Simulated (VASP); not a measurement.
InSb (zincblende type):

```
In Sb
1.0
     0.00000    3.10723    3.10723
     3.10723    0.00000    3.10723
     3.10723    3.10723    0.00000
In Sb
1 1
Direct
  0.00000 0.00000 0.00000
  0.25000 0.25000 0.25000
```

- Program: VASP 6.6.1
- Task: relaxation of cell and atoms
- Functional: PBE
- Potentials or basis: VASP PAW PBE potentials, release 64 (In_d, Sb)
- Cutoff: 500 eV
- k mesh: 11 × 11 × 11
- Occupations: fermi-dirac, width 0.1 eV
- Spin: no spin polarisation

At the start: pressure 11.6 GPa; volume 30.00 Å³/atom.

**Question.** Where does the relaxation end?

**Answer.** Over 5 steps the energy falls by 194.9 meV/atom and the volume is 36.51 Å³/atom (+21.7 %); space group F-43m (No. 216, to 0.1 Å) before and after.

The path:
| step | energy change (eV) | largest force (eV/Å) | pressure (GPa) | volume (Å³) |
| --- | --- | --- | --- | --- |
| 1 | 0.0000 | 0.0000 | 11.58 | 60.00 |
| 2 | -0.3110 | 0.0000 | -2.92 | 80.88 |
| 3 | -0.3898 | 0.0000 | 0.07 | 72.92 |
| 4 | -0.3897 | 0.0000 | -0.07 | 73.19 |
| 5 | -0.3898 | 0.0000 | 0.01 | 73.03 |

Final structure:
```
CELL_PARAMETERS angstrom
0.00000 3.31758 3.31758
3.31758 0.00000 3.31758
3.31758 3.31758 0.00000
ATOMIC_POSITIONS crystal
In 0.00000 0.00000 0.00000
Sb 0.25000 0.25000 0.25000
```

Caveat: the volume moved by over 15 % at a fixed basis, so the end points are rough.

Time and hardware: the PBE cell relaxation behind this (2 atoms in its input) took 98 s on one MPI rank of Intel Xeon 8481C. Launch command: `mpirun -np 1 vasp_std > vasp.out`. The host was shared with other jobs, which can slow a run.
